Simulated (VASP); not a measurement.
Wanted: the native input for a VASP 6.6.1 run.

```yaml
Task: single point
Functional: PBEsol
Potentials_or_basis: VASP PAW PBE potentials, release 64 (Se)
Cutoff: 500 eV
k_mesh: 22 × 22 × 22
Occupations: gaussian, width 0.15 eV
Spin: no spin polarisation
Dipole_correction: no
Further_INCAR_settings: ALGO = Normal; EDIFF = 1e-06; NBANDS = 9
```

The structure of Se lies in POSCAR:

```
Se
1.0
   -1.7034486149      1.7034486149      1.7034486149
    1.7034486149     -1.7034486149      1.7034486149
    1.7034486149      1.7034486149     -1.7034486149
Se
1
Direct
    0.0000000000      0.0000000000      0.0000000000
```

This isn't the form of Se at room conditions, which is trigonal, of chains.

These files were run (other wordings do the same):

INCAR

```
  ALGO = Normal
  EDIFF = 1E-6
  ENCUT = 500
  GGA = PS
  GGA_COMPAT = False
  ISIF = 2
  ISMEAR = 0
  LASPH = True
  LCHARG = False
  LREAL = False
  LWAVE = False
  NBANDS = 9
  NELM = 120
  PREC = Accurate
  SIGMA = 0.15
```

KPOINTS

```
k-points
0
Gamma
  22 22 22
```

Potentials or basis: VASP PAW PBE potentials, release 64 (Se).

Run with:

```sh
$ cat potpaw_PBE.64/Se/POTCAR > POTCAR
$ mpirun -np 1 vasp_std > vasp.out
```

It gave:

```yaml
Pressure: -2.1 GPa
Band_gap_on_the_k_mesh: zero (bands 3 and 4 overlap by 6.49 eV)
```

Caveat: the PAW data sets were made with another functional, which shifts forces and pressure a little.

Wall time 49 s on 1 thread of Intel Xeon 8259CL (shared host), peak memory 0.18 GiB.
